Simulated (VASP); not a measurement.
WS2, 3 atoms in the cell. The cell holds a slab with vacuum, 3 atoms: a = 3.072 Å, b = 3.072 Å, c = 16.653 Å, α = 90.00°, β = 90.00°, γ = 120.00°.  This cell differs from its parent crystal: atoms displaced along a vibrational mode, the cell strained.

* Program: VASP 6.6.1
* Task: single point
* Functional: PBEsol
* Dispersion: D3(BJ)
* Potentials or basis: VASP PAW PBE potentials, release 64 (W_sv, S)
* Cutoff: 520 eV
* k mesh: 12 × 12 × 2
* Occupations: gaussian, width 0.05 eV
* Spin: no spin polarisation
* Dipole correction: no
* Further INCAR settings: ALGO = Normal; EDIFF = 1e-07; NBANDS = 20

Potentials or basis: VASP PAW PBE potentials, release 64 (W_sv, S).

Launch:

```bash
$ cat potpaw_PBE.64/W_sv/POTCAR potpaw_PBE.64/S/POTCAR > POTCAR
$ mpirun -np 1 vasp_std > vasp.out
```

Hardware: 1 thread of AMD EPYC 9R45 96-Core Processor (Zen 5), with other jobs on the host.

Problem. How long does it take, and how much memory?

Solution. Run time: 3.3 min on 1 thread of AMD EPYC 9R45 96-Core Processor (Zen 5), with other jobs on the host, peak memory 0.37 GiB. Counts: scf iterations 23, k points 86.
